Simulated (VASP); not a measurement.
# TiO (P1) in VASP: notebook

The runs below take TiO through single point, with r2SCAN.

Program: VASP 6.6.1. These are calculated values, not measurements. Logs are shortened: lines on timing, memory, paths and dates and some standing lists are left out, and cuts for length are marked.

## 1. The cell of the first run

The typed cell holds 4 atoms: a = 2.852 Å, b = 2.887 Å, c = 5.637 Å, α = 90.56°, β = 88.99°, γ = 120.34°.

## 2. Single point, r2SCAN

POSCAR reads:

```
TiO
1.0
    2.8514707066     -0.0186689576      0.0252839089
   -1.4419031449      2.5007213170     -0.0140188111
    0.0493645122     -0.0031040501      5.6366670166
Ti O
2 2
Direct
    0.3630438548      0.6707408381      0.2568738809
    0.6864664936      0.3345497843      0.7217019283
    0.0198768609      0.0681682329     -0.0084931828
    0.0579966001      0.0243690062      0.4966656685
```

INCAR.step1 reads:

```
PREC = Accurate ; ENCUT = 520
ISMEAR = 0 ; SIGMA = 0.1
LREAL = False ; LASPH = True
NELM = 80 ; NBANDS = 26
GGA = PE ; ALGO = Normal
EDIFF = 1E-4 ; LWAVE = True
LCHARG = False
```

INCAR.step2 reads:

```
PREC = Accurate ; ENCUT = 520
EDIFF = 1E-6 ; ISMEAR = 0
SIGMA = 0.1 ; LREAL = False
LASPH = True ; NELM = 80
ALGO = Normal ; ISIF = 2
LWAVE = False ; LCHARG = False
METAGGA = R2SCAN ; LMIXTAU = True
NBANDS = 26 ; ISTART = 1
```

KPOINTS reads:

```
Automatic mesh
0
Gamma
  4 4 2
```

Potentials or basis: VASP PAW PBE potentials, release 64 (Ti_sv, O).

Started as:

```sh
> cat potpaw_PBE.64/Ti_sv/POTCAR potpaw_PBE.64/O/POTCAR > POTCAR
> cp INCAR.step1 INCAR
> mpirun -np 1 vasp_std > vasp.out
> cp INCAR.step2 INCAR
> mpirun -np 1 vasp_std > vasp.out
```

OUTCAR:

```text
PREC = Accurate
   ENCUT = 520
   EDIFF = 1E-6
   ISMEAR = 0
   LREAL = False
   LASPH = True
   NELM = 80
   ISIF = 2
   METAGGA = R2SCAN
   ISTART = 1

 ion  position               nearest neighbor table
   1  0.363  0.671  0.257-   4 2.11   4 2.11   3 2.12   4 2.20   3 2.20   3 2.39
   2  0.686  0.335  0.722-   4 2.01   4 2.10   4 2.14   3 2.15   3 2.23   3 2.38
   3  0.020  0.068  0.992-   1 2.12   2 2.15   1 2.20   2 2.23   2 2.38   1 2.39
   4  0.058  0.024  0.497-   2 2.01   2 2.10   1 2.11   1 2.11   2 2.14   1 2.20

  LATTYP: Found a triclinic cell.
 ALAT       =     2.8516439113
 B/A-ratio  =     1.7457107203
 C/A-ratio  =     2.8243230662
 COS(alpha) =     0.0009793617
 COS(beta)  =     0.3583358527
 COS(gamma) =     0.8657753108

  Lattice vectors:

 A1 = (  -2.8514707066,   0.0186689576,  -0.0252839089)
 A2 = (  -4.2933738515,   2.5193902746,  -0.0393027200)
 A3 = (  -2.8684996356,  -4.9610006687,  -5.6591972122)

Analysis of symmetry for initial positions (statically):
=====================================================================
 Subroutine PRICEL returns:
 Original cell was already a primitive cell.

 Routine SETGRP: Setting up the symmetry group for a
 triclinic supercell.

 Subroutine GETGRP returns: Found  1 space group operations
 (whereof  1 operations were pure point group operations)
 out of a pool of  2 trial point group operations.

The static configuration has the point symmetry C_1 .

Analysis of symmetry for dynamics (positions and initial velocities):
=====================================================================
 Subroutine PRICEL returns:
 Original cell was already a primitive cell.

 Routine SETGRP: Setting up the symmetry group for a
 triclinic supercell.

 Subroutine GETGRP returns: Found  1 space group operations
 (whereof  1 operations were pure point group operations)
 out of a pool of  2 trial point group operations.

The dynamic configuration has the point symmetry C_1 .

 Subroutine INISYM returns: Found  1 space group operations
 (whereof  1 operations are pure point group operations),
 and found     1 'primitive' translations

----------------------------------------------------------------------------------------

                                     Primitive cell

  volume of cell :      40.0387

  direct lattice vectors                    reciprocal lattice vectors
     2.851470707 -0.018668958  0.025283909     0.352051468  0.202974422 -0.002971402
    -1.441903145  2.500721317 -0.014018811     0.002626263  0.401400023  0.000198046
     0.049364512 -0.003104050  5.636667017    -0.001572635  0.000087847  0.177423627

  length of vectors
     2.851643911  2.886674265  5.636884028     0.406383663  0.401408663  0.177430618

  position of ions in fractional coordinates (direct lattice)
     0.363043855  0.670740838  0.256873881
     0.686466494  0.334549784  0.721701928
     0.019876861  0.068168233  0.991506817
     0.057996600  0.024369006  0.496665669

  ion indices of the primitive-cell ions
   primitive index   ion index
                 1           1
                 2           2
                 3           3
                 4           4

----------------------------------------------------------------------------------------

 KPOINTS: Automatic mesh

Automatic generation of k-mesh.
 Grid dimensions read from file:
 generate k-points for:    4    4    2

 Generating k-lattice:

  Cartesian coordinates                     Fractional coordinates (reciprocal lattice)
     0.088012867  0.050743606 -0.000742851     0.250000000 -0.000000000  0.000000000
     0.000656566  0.100350006  0.000049512    -0.000000000  0.250000000 -0.000000000
    -0.000786318  0.000043924  0.088711813     0.000000000 -0.000000000  0.500000000

  Length of vectors
     0.101595916  0.100352166  0.088715309

  Shift w.r.t. Gamma in fractional coordinates (k-lattice)
     0.000000000  0.000000000  0.000000000

 Subroutine IBZKPT returns following result:
 ===========================================

 Found     20 irreducible k-points:

 Following reciprocal coordinates:
            Coordinates               Weight
  0.000000  0.000000  0.000000      1.000000
  0.250000 -0.000000 -0.000000      2.000000
  0.500000 -0.000000 -0.000000      1.000000
 -0.000000  0.250000 -0.000000      2.000000
  0.250000  0.250000 -0.000000      2.000000
  0.500000  0.250000 -0.000000      2.000000
[... 12 lines left out ...]
  0.250000  0.500000  0.500000      2.000000
  0.500000  0.500000  0.500000      1.000000
   k-points           NKPTS =     20   k-points in BZ     NKDIM =     20   number of bands    NBANDS=     26
   number of dos      NEDOS =    301   number of ions     NIONS =      4
   total plane-waves  NPLWV =  24192
   dimension x,y,z NGX =    24 NGY =   24 NGZ =   42
   dimension x,y,z NGXF=    48 NGYF=   48 NGZF=   84
   ions per type =               2   2
   NGX,Y,Z   is equivalent  to a cutoff of  13.99, 13.82, 12.39 a.u.
   NGXF,Y,Z  is equivalent  to a cutoff of  27.98, 27.64, 24.77 a.u.
 SYSTEM =  unknown system
   PREC   = accura    normal or accurate (medium, high low for compatibility)
   ISTART =      1    job   : 0-new  1-cont  2-samecut
   ICHARG =      0    charge: 1-file 2-atom 10-const
   ISPIN  =      1    spin polarized calculation?
   LNONCOLLINEAR =      F non collinear calculations
   LSORBIT =      F    spin-orbit coupling
   LASPH  =      T    aspherical Exc in radial PAW
   ENCUT  =  520.0 eV  38.22 Ry    6.18 a.u.   5.30  5.37 10.48*2*pi/ulx,y,z
   NELM   =     80;   NELMIN=  2; NELMDL=  0     # of ELM steps
   EDIFF  = 0.1E-05   stopping-criterion for ELM
   LREAL  =      F    real-space projection
   EDIFFG = 0.1E-04   stopping-criterion for IOM
   NSW    =      0    number of steps for IOM
   IBRION =     -1    ionic relax: 0-MD 1-quasi-New 2-CG
   NFREE  =      0    steps in history (QN), initial steepest desc. (CG)
   ISIF   =      2    stress and relaxation
   ISYM   =      2    0-nonsym 1-usesym 2-fastsym
   POTIM  = 0.5000    time-step for ionic-motion
   TEBEG  =    0.0;   TEEND  =   0.0 temperature during run
   PSTRESS=    0.0 pullay stress
   NELECT =      36.0000    total number of electrons
   NUPDOWN=      -1.0000    fix difference up-down
   EMIN   =  10.00;   EMAX   =-10.00  energy-range for DOS
   EFERMI =   0.00;   METHOD = LEGACY
   ISMEAR =     0;   SIGMA  =   0.10  broadening in eV -4-tet -1-fermi 0-gaus
   EFERMI_NEDOS =   21; number of points for ismear=-14 and -15
   IALGO  =     38    algorithm
   IMIX   =      4    mixing-type and parameters
     AMIX     =   0.40;   BMIX     =  1.00
     AMIX_MAG =   1.60;   BMIX_MAG =  1.00
  volume/ion in A,a.u.               =      10.01        67.55
  Fermi-wavevector in a.u.,A,eV,Ry     =   1.580092  2.985940 33.969524  2.496690
  Thomas-Fermi vector in A             =   2.680372
   LORBIT       =      0    0 simple, 1 ext, 2 COOP (PROOUT), +10 PAW based schemes
   METAGGA = R2SCAN    functional components
   LHFCALC =     F    Hartree Fock is set to
   AEXX    =    0.0000 exact exchange contribution
   IVDW    =     0    specifies the selected vdW correction
   LEPSILON=     F    determine dielectric tensor
   LRPA    =     F    only Hartree local field effects (RPA)
 non-spin polarized calculation
 Gauss-broadening in eV      SIGMA  =   0.10
  energy-cutoff  :      520.00
  volume of cell :       40.04
 maximum number of plane-waves:      1086
 NGX is ok and might be reduce to    24
   NGX = 11   NGY = 11   NGZ = 21

 number of electron      36.0000003 magnetization

 Free energy of the ion-electron system (eV)
  ---------------------------------------------------
  ext. energy  EPLUGINS =         0.00000000
  ---------------------------------------------------
  free energy    TOTEN  =       -48.15126200 eV

  energy without entropy =      -48.14620237  energy(sigma->0) =      -48.14873219

 E-fermi :  10.9863     XC(G=0): -13.4457

 val. band max:       10.8985711279   @ k =  -0.0000   0.5000  -0.0000
 cond. band min:      11.0050805630   @ k =   0.0000   0.0000   0.0000
 fundamental gap:      0.1065094351
 Fermi energy:        10.9862683162

 k-point     1 :       0.0000    0.0000    0.0000
  band No.  band energies     occupation
      1     -49.2109      2.00000
      2     -49.1394      2.00000
      3     -24.8825      2.00000
      4     -24.3996      2.00000
      5     -24.0871      2.00000
      6     -24.0396      2.00000
[... 18 lines left out ...]
     25      13.2296      0.00000
     26      14.1495      0.00000

 k-point     2 :       0.2500   -0.0000   -0.0000
  band No.  band energies     occupation
      1     -49.1516      2.00000
      2     -49.0865      2.00000
      3     -24.7327      2.00000
      4     -24.4330      2.00000
      5     -24.3806      2.00000
      6     -24.3466      2.00000
[... 18 lines left out ...]
     25      13.6658      0.00000
     26      14.4470      0.00000

 k-point     3 :       0.5000   -0.0000   -0.0000
  band No.  band energies     occupation
      1     -49.0915      2.00000
      2     -49.0331      2.00000
      3     -24.8253      2.00000
      4     -24.6988      2.00000
      5     -24.4980      2.00000
      6     -24.3863      2.00000
[... 18 lines left out ...]
     25      14.7043      0.00000
     26      14.7872      0.00000

 k-point     4 :      -0.0000    0.2500   -0.0000
  band No.  band energies     occupation
      1     -49.1548      2.00000
      2     -49.0907      2.00000
      3     -24.7378      2.00000
      4     -24.4554      2.00000
      5     -24.3814      2.00000
      6     -24.3331      2.00000
[... 18 lines left out ...]
     25      13.6908      0.00000
     26      14.4178      0.00000
[... 380 lines left out ...]
      1     -49.0973      2.00000
      2     -49.0422      2.00000
      3     -24.8296      2.00000
      4     -24.7177      2.00000
      5     -24.4623      2.00000
      6     -24.3967      2.00000
[... 18 lines left out ...]
     25      14.1187      0.00000
     26      14.3752      0.00000

 k-point    19 :       0.2500    0.5000    0.5000
  band No.  band energies     occupation
      1     -49.0976      2.00000
      2     -49.0414      2.00000
      3     -24.6896      2.00000
      4     -24.5985      2.00000
      5     -24.4540      2.00000
      6     -24.4130      2.00000
[... 18 lines left out ...]
     25      13.9872      0.00000
     26      14.2857      0.00000

 k-point    20 :       0.5000    0.5000    0.5000
  band No.  band energies     occupation
      1     -49.0978      2.00000
      2     -49.0405      2.00000
      3     -24.8181      2.00000
      4     -24.7296      2.00000
      5     -24.4722      2.00000
      6     -24.3857      2.00000
[... 18 lines left out ...]
     25      14.1506      0.00000
     26      14.3799      0.00000

------------------------ aborting loop because EDIFF is reached ----------------------------------------

  FORCE on cell =-STRESS in cart. coord.  units (eV):
  Direction    XX          YY          ZZ          XY          YZ          ZX
  --------------------------------------------------------------------------------------
  -------------------------------------------------------------------------------------
  Total       -0.2254446     -0.9323414     -1.6548945      0.4030278      0.3270474     -0.1405371
  in kB       -9.0213250    -37.3082928    -66.2217584     16.1274388     13.0870289     -5.6236923
  external PRESSURE =     -37.5171254 kB  Pullay stress =       0.0000000 kB

 VOLUME and BASIS-vectors are now :
 -----------------------------------------------------------------------------
  energy-cutoff  :      520.00
  volume of cell :       40.04
      direct lattice vectors                 reciprocal lattice vectors
     2.851470707 -0.018668958  0.025283909     0.352051468  0.202974422 -0.002971402
    -1.441903145  2.500721317 -0.014018811     0.002626263  0.401400023  0.000198046
     0.049364512 -0.003104050  5.636667017    -0.001572635  0.000087847  0.177423627

 POSITION                                       TOTAL-FORCE (eV/Angst)
 -----------------------------------------------------------------------------------
      0.08075      1.66976      1.44769         0.027814      0.441464     -2.222865
      1.51068      0.82156      4.08066         0.135667      0.564379      3.056173
      0.00733      0.16702      5.58834         0.503963     -0.658494     -0.096564
      0.15476      0.05832      2.80066        -0.667444     -0.347350     -0.736744
 -----------------------------------------------------------------------------------
    total drift:                                0.001373     -0.003070     -0.001980

  FREE ENERGIE OF THE ION-ELECTRON SYSTEM (eV)
  ---------------------------------------------------
  free  energy   TOTEN  =       -48.1512620035 eV

  energy  without entropy=      -48.1462023700  energy(sigma->0) =      -48.14873219
```

Wall time 41 s (1 thread of Intel Xeon 6975P-C (Granite Rapids), shared host); peak memory 0.17 GiB.

Results:

| Item | Value |
| --- | --- |
| Free energy | -48.1513 eV |
| Pressure | -3.8 GPa |
| Largest force | 3.111 eV/Å |
| Band gap on the k mesh | 0.11 eV, indirect (least direct gap 0.40 eV) |

Forces in eV/Å, atoms in the order of the input:
```
Ti   0.028  0.441 -2.223
Ti   0.136  0.564  3.056
O    0.504 -0.658 -0.097
O   -0.667 -0.347 -0.737
```

Caveat: the k points lie up to 0.64 Å⁻¹ apart; the PAW data sets were made with another functional, which shifts forces and pressure a little. A k mesh can miss the band edges.

## 3. Single point, r2SCAN

POSCAR is that of step 2.

INCAR.step1 reads:

```
SYSTEM = TiO
PREC = Accurate
ENCUT = 520
ISMEAR = 0
SIGMA = 0.1
LREAL = .FALSE.
LASPH = .TRUE.
NELM = 80
NBANDS = 26
GGA = PE
ALGO = Normal
EDIFF = 1E-4
LWAVE = .TRUE.
LCHARG = .FALSE.
```

INCAR.step2 reads:

```
SYSTEM = TiO
PREC = Accurate
ENCUT = 520
EDIFF = 1E-7
ISMEAR = 0
SIGMA = 0.1
LREAL = .FALSE.
LASPH = .TRUE.
NELM = 80
ALGO = Normal
ISIF = 2
LWAVE = .FALSE.
LCHARG = .FALSE.
METAGGA = R2SCAN
LMIXTAU = .TRUE.
NBANDS = 26
ISTART = 1
```

KPOINTS reads:

```
regular mesh
0
G
  6 6 2
  0 0 0
```

Potentials or basis: VASP PAW PBE potentials, release 64 (Ti_sv, O).

Started as:

```sh
> cat potpaw_PBE.64/Ti_sv/POTCAR potpaw_PBE.64/O/POTCAR > POTCAR
> cp INCAR.step1 INCAR
> mpirun -np 1 vasp_std > vasp.out
> cp INCAR.step2 INCAR
> mpirun -np 1 vasp_std > vasp.out
```

Run time: 75 s. Hardware: 1 thread of Intel Xeon 6975P-C (Granite Rapids), shared host; peak memory 0.18 GiB.

It converged, with:

```yaml
Free_energy: -48.2065 eV
Pressure: -4.1 GPa
Largest_force: 3.139 eV/Å
```

Forces on the atoms (eV/Å):
```
Ti   0.049  0.479 -2.209
Ti   0.161  0.601  3.076
O    0.493 -0.659 -0.114
O   -0.703 -0.421 -0.753
```

Stress tensor (GPa, compression positive):
```
-1.92  1.65 -0.56
 1.65 -4.91  1.29
-0.56  1.29 -5.36
```

Levels at points of the mesh, in eV from the Fermi level:
```csv
k point,band 15,band 16,band 17,band 18,band 19,band 20,band 21,band 22
"(0.00, 0.00, 0.00)",-4.78,-4.71,-1.99,-0.40,0.00,0.22,0.99,1.10
"(0.50, 0.00, 0.00)",-5.98,-5.34,-2.56,-0.13,0.89,1.73,2.02,2.38
"(0.00, 0.50, 0.00)",-5.95,-5.15,-2.74,-0.11,0.98,1.74,2.08,2.38
"(0.50, 0.50, 0.00)",-5.99,-5.25,-2.61,-0.11,0.93,1.80,2.06,2.34
"(0.00, 0.00, 0.50)",-4.81,-4.74,-1.00,-0.46,0.37,0.68,0.89,0.99
"(0.50, 0.00, 0.50)",-6.82,-5.38,-1.93,-0.79,1.76,2.05,2.17,2.26
"(0.00, 0.50, 0.50)",-6.82,-5.34,-1.90,-0.80,1.80,1.95,2.15,2.28
"(0.50, 0.50, 0.50)",-6.78,-5.39,-1.78,-0.95,1.80,2.00,2.11,2.39
```

Caveat: the k points lie up to 0.56 Å⁻¹ apart; the PAW data sets were made with another functional, which shifts forces and pressure a little; semilocal functionals often make such compounds metallic where correlation or magnetic order opens a gap, which also shifts bond lengths.

## 4. Single point, r2SCAN

POSCAR is that of step 3.

INCAR.step1 reads:

```
PREC     = Accurate       # precision mode
ENCUT    = 520            # plane-wave cutoff, eV
ISMEAR   = 0              # smearing method
SIGMA    = 0.1            # smearing width, eV
LREAL    = False          # projectors in reciprocal space
LASPH    = True           # aspherical terms in the spheres
NELM     = 60             # most SCF steps
NBANDS   = 26             # bands
GGA      = PE             # functional
ALGO     = Normal         # electronic algorithm
EDIFF    = 1E-4           # SCF threshold, eV
LWAVE    = True           # write WAVECAR
LCHARG   = False          # write CHGCAR
```

INCAR.step2 reads:

```
PREC     = Accurate       # precision mode
ENCUT    = 520            # plane-wave cutoff, eV
EDIFF    = 1E-6           # SCF threshold, eV
ISMEAR   = 0              # smearing method
SIGMA    = 0.1            # smearing width, eV
LREAL    = False          # projectors in reciprocal space
LASPH    = True           # aspherical terms in the spheres
NELM     = 60             # most SCF steps
ALGO     = Normal         # electronic algorithm
ISIF     = 2              # what is computed and relaxed
LWAVE    = False          # write WAVECAR
LCHARG   = False          # write CHGCAR
METAGGA  = R2SCAN         # meta-GGA
LMIXTAU  = True         
NBANDS   = 26             # bands
ISTART   = 1
```

KPOINTS reads:

```
regular mesh
0
Gamma
  6 6 4
```

Started as:

```sh
> cat potpaw_PBE.64/Ti_sv/POTCAR potpaw_PBE.64/O/POTCAR > POTCAR
> cp INCAR.step1 INCAR
> mpirun -np 1 vasp_std > vasp.out
> cp INCAR.step2 INCAR
> mpirun -np 1 vasp_std > vasp.out
```

It took 2.4 min on 1 thread of Intel Xeon 6975P-C (Granite Rapids), shared host; peak memory 0.21 GiB.

The run converged. Its results:

* Free energy: -48.2026 eV
* Pressure: -4.0 GPa
* Largest force: 3.147 eV/Å
* Band gap on the k mesh: 0.10 eV, indirect (least direct gap 0.40 eV)

Forces on the atoms (eV/Å):
```
Ti   0.047  0.463 -2.221
Ti   0.165  0.597  3.085
O    0.493 -0.659 -0.113
O   -0.706 -0.401 -0.751
```

Stress tensor (GPa, compression positive):
```
-2.09  1.70 -0.56
 1.70 -4.73  1.30
-0.56  1.30 -5.28
```

Levels at points of the mesh, in eV from the valence-band top:
| k point | band 14 | band 15 | band 16 | band 17 | band 18 | band 19 | band 20 | band 21 | band 22 | band 23 |
| --- | --- | --- | --- | --- | --- | --- | --- | --- | --- | --- |
| (0.00, 0.00, 0.00) | -5.46 | -4.67 | -4.60 | -1.88 | -0.29 | 0.11 | 0.33 | 1.09 | 1.21 | 1.47 |
| (0.50, 0.00, 0.00) | -7.27 | -5.87 | -5.23 | -2.46 | -0.02 | 1.00 | 1.84 | 2.13 | 2.49 | 2.88 |
| (0.00, 0.50, 0.00) | -7.21 | -5.84 | -5.04 | -2.63 | 0.00 | 1.09 | 1.85 | 2.19 | 2.49 | 2.82 |
| (0.50, 0.50, 0.00) | -7.16 | -5.88 | -5.14 | -2.50 | 0.00 | 1.04 | 1.91 | 2.17 | 2.45 | 2.84 |
| (0.00, 0.00, 0.50) | -6.61 | -4.70 | -4.63 | -0.89 | -0.35 | 0.48 | 0.78 | 1.00 | 1.10 | 1.75 |
| (0.50, 0.00, 0.50) | -7.22 | -6.71 | -5.27 | -1.82 | -0.69 | 1.87 | 2.15 | 2.27 | 2.37 | 2.57 |
| (0.00, 0.50, 0.50) | -7.09 | -6.71 | -5.23 | -1.80 | -0.69 | 1.90 | 2.06 | 2.26 | 2.39 | 2.63 |
| (0.50, 0.50, 0.50) | -7.17 | -6.67 | -5.27 | -1.67 | -0.84 | 1.91 | 2.11 | 2.22 | 2.50 | 2.53 |

Caveat: the k points lie up to 0.43 Å⁻¹ apart; the PAW data sets were made with another functional, which shifts forces and pressure a little. A k mesh can miss the band edges.

(Continued in part 2 of 2.)
